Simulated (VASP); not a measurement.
Set up this calculation in VASP 6.6.1, as the native input.

```yaml
Task: single point
Functional: PBE
Dispersion: D3(BJ)
Potentials_or_basis: VASP PAW PBE potentials, release 64 (Zn, Se)
Cutoff: 400 eV
k_mesh: 9 × 9 × 1
Occupations: gaussian, width 0.02 eV
Spin: no spin polarisation
Dipole_correction: yes
Further_INCAR_settings: ALGO = Normal; EDIFF = 1e-06; NBANDS = 16; NELMDL = -8
```

The structure of ZnSe lies in POSCAR:

```
ZnSe
1.0
    4.2690000000      0.0000000000      0.0000000000
   -2.1345000000      3.6970624487      0.0000000000
    0.0000000000      0.0000000000     28.0000000000
Zn Se
1 1
Direct
    0.3333333333      0.6666666667      0.5101964286
    0.6666666667      0.3333333333      0.4898035714
```

These files were run (other wordings do the same):

INCAR

```
SYSTEM = ZnSe
PREC = Accurate ; ENCUT = 400
EDIFF = 1E-6 ; ISMEAR = 0
SIGMA = 0.02 ; LREAL = .False.
LASPH = .True. ; NELM = 120
ALGO = Normal ; ISIF = 2
LWAVE = .False. ; LCHARG = .True.
LDIPOL = .True. ; IDIPOL = 3
DIPOL = 0.5 0.5 0.500 ; GGA = PE
IVDW = 12 ; LELF = .True.
LVHAR = .True. ; LVACPOTAV = .True.
NBANDS = 16 ; GGA_COMPAT = .False.
NELMDL = -8
```

KPOINTS

```
regular mesh
0
Gamma
  9 9 1
  0 0 0
```

Potentials or basis: VASP PAW PBE potentials, release 64 (Zn, Se).

Launch:

```bash
$ cat potpaw_PBE.64/Zn/POTCAR potpaw_PBE.64/Se/POTCAR > POTCAR
$ mpirun -np 1 vasp_std > vasp.out
```

It gave:

```json
{"Largest force": "0.629 eV/Å", "Band gap on the k mesh": "1.51 eV", "Dispersion energy per atom": "-0.120 eV"}
```

Run time: 2.2 min on 1 thread of Intel Xeon 8481C, with other jobs on the host, peak memory 0.4 GiB.
